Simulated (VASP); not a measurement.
Here is a VASP 6.6.1 calculation.

File INCAR:

```
SYSTEM = Ge2F3
PREC = Accurate ; ENCUT = 600
EDIFF = 1E-7 ; ISMEAR = 0
SIGMA = 0.1 ; LREAL = .FALSE.
LASPH = .TRUE. ; NELM = 60
ALGO = Normal ; ISIF = 3
LWAVE = .FALSE. ; LCHARG = .FALSE.
GGA = PE ; IBRION = 2
NSW = 90 ; EDIFFG = -0.04
```

File KPOINTS:

```
Automatic mesh
0
G
  6 6 4
  0 0 0
```

Contents of POSCAR:

```
Ge2F3
1.0
    4.5706564100      0.0000000000      0.0000000000
   -2.2853282000      3.9583045600      0.0000000000
    0.0000000000      0.0000000000      4.2183866400
Ge F
2 3
Direct
    0.0000000000      0.0000000000      0.7643419800
    0.0000000000      0.0000000000      0.2356580200
    0.5000000000      0.0000000000      0.0000000000
    0.0000000000      0.5000000000      0.0000000000
    0.5000000000      0.5000000000      0.0000000000
```

Potentials or basis: VASP PAW PBE potentials, release 64 (Ge_d, F).

Run with:

```sh
$ cat potpaw_PBE.64/Ge_d/POTCAR potpaw_PBE.64/F/POTCAR > POTCAR
$ mpirun -np 1 vasp_std > vasp.out
```

(1) Estimate the band gap on the k mesh.

(2) What does it give for the relaxed cell?

## Answers

(1) zero (an odd number of electrons rules out a gap without spin polarisation).

(2) a = 4.625 Å, b = 4.625 Å, c = 5.301 Å, α = 90.00°, β = 90.00°, γ = 120.00°.

Caveat: an odd number of electrons without spin polarisation forces a metal; a magnetic or distorted state may lie lower.

Run time: the PBE cell relaxation behind this (5 atoms in its input) took 5.3 min on one MPI rank of AMD EPYC 9R45 (Zen 5). The host was shared, so the time is rough.
